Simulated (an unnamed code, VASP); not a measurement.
# Two plane-wave programs on MgSe

```
Mg Se
1.0
     4.19840    0.00000    0.00000
    -2.09920    3.63592    0.00000
     0.00000    0.00000    6.75078
Mg Se
2 2
Direct
  0.66667 0.33333 0.49762
  0.33333 0.66667 0.99762
  0.66667 0.33333 0.87738
  0.33333 0.66667 0.37738
```

Alike in both runs: functional PBEsol; k mesh 6 × 6 × 4; no spin polarisation.

The unnamed code relaxed the structure, and its values are those at the end. VASP's run is a single point on that final structure, the one shown.

|  | VASP | unnamed code |
| --- | --- | --- |
| version | VASP 6.6.1 | unnamed code |
| potentials or method | VASP PAW PBE potentials, release 64 (Mg, Se) | PAW with the unnamed code's default frozen-core files, scalar-relativistic |
| plane-wave cutoff (eV) | 600 | 420 |
| occupations | gaussian, width 0.01 eV | fixed |
| valence electrons in the cell | 16 | 52 |

```tsv
	VASP	unnamed code	unnamed code less VASP
gap on the k mesh at the Fermi level (eV)	2.59	2.58	-0.003
pressure (GPa)	0.8	0.7	-0.01
```

VASP's potentials were made for PBE, not for PBEsol. VASP's potentials hold 16 valence electrons a cell and the unnamed code's 52, so a difference there can come from the potentials and not from the codes.

Run times:

- unnamed code: 6.1 s of wall time on 2 threads of an Intel Xeon Platinum 8488C (Sapphire Rapids), started by `dft run input.yaml --threads 2 --pin off --max-ram 6144MiB --backend cpu --events-out ev --progress --plain --runs-dir out`.

Each run was timed once on a host shared with other jobs, which can slow it. The unnamed code's time covers its whole relaxation, of 2 steps. The unnamed code was a development build.
